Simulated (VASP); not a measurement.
# Ir (Pm-3m) in VASP: notebook

Runs on Ir. Level: r2SCAN. Tasks: single point.

Everything below comes from runs of VASP 6.6.1. Logs are shortened: lines on timing, memory, paths and dates and some standing lists are left out, and cuts for length are marked.

### 1 The cell of the first run

It takes space group Pm-3m (No. 221, cubic). Conventional cell: a = 2.652 Å, b = 2.652 Å, c = 2.652 Å, α = 90.00°, β = 90.00°, γ = 90.00°. Within 3.5 Å of Ir (site symmetry m-3m) lie 6 Ir at 2.65 Å.

This isn't the form of Ir at room conditions, which is fcc.

### 2 Single point, r2SCAN (18.64 Å³/atom)

File POSCAR:

```
Ir
1.0
    2.6516073188      0.0000000000      0.0000000000
    0.0000000000      2.6516073188      0.0000000000
    0.0000000000      0.0000000000      2.6516073188
Ir
1
Direct
    0.0000000000      0.0000000000      0.0000000000
```

File INCAR.step1:

```
PREC = Accurate
ENCUT = 550
ISMEAR = -1
SIGMA = 0.1
LREAL = F
LASPH = T
NELM = 120
NBANDS = 10
GGA = PE
ALGO = Normal
EDIFF = 1E-5
LWAVE = T
LCHARG = F
GGA_COMPAT = F
```

File INCAR.step2:

```
PREC = Accurate
ENCUT = 550
EDIFF = 1E-6
ISMEAR = -1
SIGMA = 0.1
LREAL = F
LASPH = T
NELM = 120
ALGO = Normal
ISIF = 2
LWAVE = F
LCHARG = F
METAGGA = R2SCAN
LMIXTAU = T
NBANDS = 10
ISTART = 1
GGA_COMPAT = F
```

File KPOINTS:

```
regular mesh
0
Gamma
  14 14 14
```

Potentials or basis: VASP PAW PBE potentials, release 64 (Ir).

Run with:

```
$ cat potpaw_PBE.64/Ir/POTCAR > POTCAR
$ cp INCAR.step1 INCAR
$ mpirun -np 1 vasp_std > vasp.out
$ cp INCAR.step2 INCAR
$ mpirun -np 1 vasp_std > vasp.out
```

OUTCAR:

```text
PREC = Accurate
   ENCUT = 550
   EDIFF = 1E-6
   ISMEAR = -1
   LREAL = F
   LASPH = T
   NELM = 120
   ISIF = 2
   METAGGA = R2SCAN
   ISTART = 1

 ion  position               nearest neighbor table
   1  0.000  0.000  0.000-

  LATTYP: Found a simple cubic cell.
 ALAT       =     2.6516073188

  Lattice vectors:

 A1 = (   2.6516073188,   0.0000000000,   0.0000000000)
 A2 = (   0.0000000000,   2.6516073188,   0.0000000000)
 A3 = (   0.0000000000,   0.0000000000,   2.6516073188)

Analysis of symmetry for initial positions (statically):
=====================================================================
 Subroutine PRICEL returns:
 Original cell was already a primitive cell.

 Routine SETGRP: Setting up the symmetry group for a
 simple cubic supercell.

 Subroutine GETGRP returns: Found 48 space group operations
 (whereof 48 operations were pure point group operations)
 out of a pool of 48 trial point group operations.

The static configuration has the point symmetry O_h .

Analysis of symmetry for dynamics (positions and initial velocities):
=====================================================================
 Subroutine PRICEL returns:
 Original cell was already a primitive cell.

 Routine SETGRP: Setting up the symmetry group for a
 simple cubic supercell.

 Subroutine GETGRP returns: Found 48 space group operations
 (whereof 48 operations were pure point group operations)
 out of a pool of 48 trial point group operations.

The dynamic configuration has the point symmetry O_h .

 Subroutine INISYM returns: Found 48 space group operations
 (whereof 48 operations are pure point group operations),
 and found     1 'primitive' translations

----------------------------------------------------------------------------------------

                                     Primitive cell

  volume of cell :      18.6435

  direct lattice vectors                    reciprocal lattice vectors
     2.651607319  0.000000000  0.000000000     0.377129748  0.000000000  0.000000000
     0.000000000  2.651607319  0.000000000     0.000000000  0.377129748  0.000000000
     0.000000000  0.000000000  2.651607319     0.000000000  0.000000000  0.377129748

  length of vectors
     2.651607319  2.651607319  2.651607319     0.377129748  0.377129748  0.377129748

  position of ions in fractional coordinates (direct lattice)
[... 73 lines left out ...]
   LSORBIT =      F    spin-orbit coupling
   LASPH  =      T    aspherical Exc in radial PAW
   ENCUT  =  550.0 eV  40.42 Ry    6.36 a.u.   5.07  5.07  5.07*2*pi/ulx,y,z
   NELM   =    120;   NELMIN=  2; NELMDL=  0     # of ELM steps
   EDIFF  = 0.1E-05   stopping-criterion for ELM
   LREAL  =      F    real-space projection
   EDIFFG = 0.1E-04   stopping-criterion for IOM
   NSW    =      0    number of steps for IOM
   IBRION =     -1    ionic relax: 0-MD 1-quasi-New 2-CG
   NFREE  =      0    steps in history (QN), initial steepest desc. (CG)
   ISIF   =      2    stress and relaxation
   ISYM   =      2    0-nonsym 1-usesym 2-fastsym
   POTIM  = 0.5000    time-step for ionic-motion
   TEBEG  =    0.0;   TEEND  =   0.0 temperature during run
   PSTRESS=    0.0 pullay stress
   NELECT =       9.0000    total number of electrons
   NUPDOWN=      -1.0000    fix difference up-down
   EMIN   =  10.00;   EMAX   =-10.00  energy-range for DOS
   EFERMI =   0.00;   METHOD = LEGACY
   ISMEAR =    -1;   SIGMA  =   0.10  broadening in eV -4-tet -1-fermi 0-gaus
   EFERMI_NEDOS =   21; number of points for ismear=-14 and -15
   IALGO  =     38    algorithm
   IMIX   =      4    mixing-type and parameters
     AMIX     =   0.40;   BMIX     =  1.00
     AMIX_MAG =   1.60;   BMIX_MAG =  1.00
  volume/ion in A,a.u.               =      18.64       125.81
  Fermi-wavevector in a.u.,A,eV,Ry     =   1.284241  2.426863 22.439740  1.649274
  Thomas-Fermi vector in A             =   2.416446
   LORBIT       =      0    0 simple, 1 ext, 2 COOP (PROOUT), +10 PAW based schemes
   METAGGA = R2SCAN    functional components
   LHFCALC =     F    Hartree Fock is set to
   AEXX    =    0.0000 exact exchange contribution
   IVDW    =     0    specifies the selected vdW correction
   LEPSILON=     F    determine dielectric tensor
   LRPA    =     F    only Hartree local field effects (RPA)
 non-spin polarized calculation
  energy-cutoff  :      550.00
  volume of cell :       18.64
 maximum number of plane-waves:       557
   NGX = 11   NGY = 11   NGZ = 11

 number of electron       9.0000003 magnetization

 Free energy of the ion-electron system (eV)
  ---------------------------------------------------
  ext. energy  EPLUGINS =         0.00000000
  ---------------------------------------------------
  free energy    TOTEN  =       -51.22912500 eV

  energy without entropy =      -51.17708053  energy(sigma->0) =      -51.20310276

 E-fermi :   5.9706     XC(G=0): -13.1709

 val. band max:        5.9415423234   @ k =   0.1429   0.1429   0.0714
 cond. band min:       5.9951894481   @ k =   0.2143   0.0000   0.0000
 fundamental gap:      0.0536471247
 Fermi energy:         5.9705739979

 k-point     1 :       0.0000    0.0000    0.0000
  band No.  band energies     occupation
      1      -2.5550      2.00000
      2       0.5467      2.00000
      3       0.5467      2.00000
      4       7.0562      0.00004
      5       7.0562      0.00004
      6       7.0562      0.00004
      7      21.6743      0.00000
      8      21.6743      0.00000
      9      21.6743      0.00000
     10      27.6333      0.00000
[... 287 lines left out ...]
 k-point    24 :       0.3571    0.2143    0.0000
  band No.  band energies     occupation
      1       0.6016      2.00000
      2       2.0189      2.00000
      3       3.1587      2.00000
      4       5.1897      1.99919
      5       5.7966      1.70118
      6       6.2822      0.08489
      7      14.1529      0.00000
      8      20.4194      0.00000
      9      24.8722      0.00000
     10      28.2332      0.00000

 [... further k-points ...]
[... 5 lines left out ...]
  --------------------------------------------------------------------------------------
  -------------------------------------------------------------------------------------
  Total       -2.5630952     -2.5630952     -2.5630952      0.0000000      0.0000000     -0.0000000
  in kB     -220.2661196   -220.2661196   -220.2661196      0.0000000      0.0000000     -0.0000000
  external PRESSURE =    -220.2661196 kB  Pullay stress =       0.0000000 kB

 VOLUME and BASIS-vectors are now :
 -----------------------------------------------------------------------------
  energy-cutoff  :      550.00
  volume of cell :       18.64
      direct lattice vectors                 reciprocal lattice vectors
     2.651607319  0.000000000  0.000000000     0.377129748  0.000000000  0.000000000
     0.000000000  2.651607319  0.000000000     0.000000000  0.377129748  0.000000000
     0.000000000  0.000000000  2.651607319     0.000000000  0.000000000  0.377129748

 POSITION                                       TOTAL-FORCE (eV/Angst)
 -----------------------------------------------------------------------------------
      0.00000      0.00000      0.00000         0.000000      0.000000      0.000000
 -----------------------------------------------------------------------------------
    total drift:                               -0.000000      0.000000      0.000000

  FREE ENERGIE OF THE ION-ELECTRON SYSTEM (eV)
  ---------------------------------------------------
  free  energy   TOTEN  =       -51.2291250034 eV

  energy  without entropy=      -51.1770805265  energy(sigma->0) =      -51.20310276
```

OUTCAR.step1:

```text
PREC = Accurate
   ENCUT = 550
   ISMEAR = -1
   LREAL = F
   LASPH = T
   NELM = 120
[... 525 lines left out ...]

 POSITION                                       TOTAL-FORCE (eV/Angst)
 -----------------------------------------------------------------------------------
      0.00000      0.00000      0.00000         0.000000      0.000000      0.000000
 -----------------------------------------------------------------------------------
    total drift:                               -0.000000      0.000000      0.000000

  FREE ENERGIE OF THE ION-ELECTRON SYSTEM (eV)
  ---------------------------------------------------
  free  energy   TOTEN  =        -7.7922952305 eV

  energy  without entropy=       -7.7373414265  energy(sigma->0) =       -7.76481833
```

It took 100 s on 1 thread of Intel Xeon 8481C, shared host; peak memory 0.15 GiB.

What came out:

```yaml
Free_energy: -51.2291 eV
Pressure: -22.0 GPa
Band_gap_on_the_k_mesh: zero (an odd number of electrons rules out a gap without spin polarisation)
```

Caveat: the cell stands under tension; the PAW data sets were made with another functional, which shifts forces and pressure a little; spin-orbit coupling is left out, which moves the levels of the heavy elements.

### 3 Single point, r2SCAN (17.31 Å³/atom)

This run uses another cell than the first one, of 17.31 Å³/atom.

File POSCAR:

```
Ir
1.0
    2.5869079844      0.0000000000      0.0000000000
    0.0000000000      2.5869079844      0.0000000000
    0.0000000000      0.0000000000      2.5869079844
Ir
1
Direct
    0.0000000000      0.0000000000      0.0000000000
```

File INCAR.step1:

```
PREC = Accurate ; ENCUT = 550
ISMEAR = -1 ; SIGMA = 0.1
LREAL = F ; LASPH = T
NELM = 120 ; NBANDS = 10
GGA = PE ; ALGO = Normal
EDIFF = 1E-5 ; LWAVE = T
LCHARG = F ; GGA_COMPAT = F
```

File INCAR.step2:

```
PREC = Accurate ; ENCUT = 550
EDIFF = 1E-6 ; ISMEAR = -1
SIGMA = 0.1 ; LREAL = F
LASPH = T ; NELM = 120
ALGO = Normal ; ISIF = 2
LWAVE = F ; LCHARG = F
METAGGA = R2SCAN ; LMIXTAU = T
NBANDS = 10 ; ISTART = 1
GGA_COMPAT = F
```

KPOINTS is that of step 2.

Potentials or basis: VASP PAW PBE potentials, release 64 (Ir).

Run with:

```
$ cat potpaw_PBE.64/Ir/POTCAR > POTCAR
$ cp INCAR.step1 INCAR
$ mpirun -np 1 vasp_std > vasp.out
$ cp INCAR.step2 INCAR
$ mpirun -np 1 vasp_std > vasp.out
```

It took 50 s on 1 thread of Intel Xeon 8481C, shared host; peak memory 0.15 GiB.

Results (log left out):

```
Free energy            : -51.3608 eV
Pressure               : -8.5 GPa
Band gap on the k mesh : zero (an odd number of electrons rules out a gap without spin polarisation)
```

Levels at points of the mesh, in eV from the Fermi level:
```
           k point  band 1  band 2  band 3  band 4  band 5  band 6  band 7  band 8
(0.00, 0.00, 0.00)   -9.18   -6.03   -6.03    1.25    1.25    1.25   16.22   16.22
(0.50, 0.00, 0.00)   -6.24   -5.31   -1.48   -1.48   -0.65    1.52    5.97   17.25
(0.50, 0.50, 0.00)   -6.37   -4.77   -0.97   -0.97    3.34    4.75    4.75   11.50
(0.50, 0.50, 0.50)   -5.18   -5.18   -5.18    3.52    3.52   10.21   11.01   11.01
```

Caveat: the cell stands under tension; the PAW data sets were made with another functional, which shifts forces and pressure a little; spin-orbit coupling is left out, which moves the levels of the heavy elements.

The gap in the log of VASP goes by the Fermi energy; the results here count the filled bands.